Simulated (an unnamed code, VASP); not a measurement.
**Two plane-wave programs on Ba2S**

```
Ba S
1.0
     8.85286    0.00000    0.00000
     0.00000    5.55153    0.00000
     0.00000    0.00000    4.33737
Ba S
4 2
Direct
  0.25000 0.75000 0.00000
  0.25000 0.25000 0.00000
  0.75000 0.75000 0.00000
  0.75000 0.25000 0.00000
  0.25000 0.00000 0.51127
  0.75000 0.00000 0.48873
```

Alike in both runs: task relaxation of cell and atoms; functional PBE; k mesh 2 × 4 × 4; occupations gaussian, width 0.1 eV; no spin polarisation.

|  | VASP | unnamed code |
| --- | --- | --- |
| version | VASP 6.6.1 | unnamed code |
| potentials or method | VASP PAW PBE potentials, release 64 (Ba_sv, S) | scalar-relativistic, plane waves, PAW |
| plane-wave cutoff (eV) | 600 | 420 |
| valence electrons in the cell | 52 | 52 |

```tsv
	VASP	unnamed code	unnamed code less VASP
gap on the k mesh at the Fermi level, each at its own relaxed structure (eV)	none	none	-
relaxed volume (Å³/atom)	53.94	39.29	-14.651
relaxed length of the cell vector where the two differ most in proportion (Å)	8.855	5.581	-3.2748
```

A gap of «none» marks a metal or a gap that the smearing closes. One of these differences is far larger than is usual between the two programs; its cause wasn't traced.

The k mesh is coarse, so the values compare programs but aren't converged. Spin-orbit coupling is off throughout. Noted on VASP's run: the volume moved by over 15 %.

Run times:

|  | VASP | unnamed code |
| --- | --- | --- |
| wall time | not given | 279 s |
| run on | 1 core | 1 thread |
| processor | virtual AMD Turin | Arm Neoverse V1 |
| launch command | `mpirun -np 1 vasp_std > vasp.out` | `dft run input.yaml --threads 1 --pin off --max-ram 2560MiB --backend cpu --events-out ev --progress --plain --runs-dir out` |

Each time is that of a single run on a shared host, so it is rough. The unnamed code's time covers its whole relaxation, of 22 steps. The unnamed code was a development build.
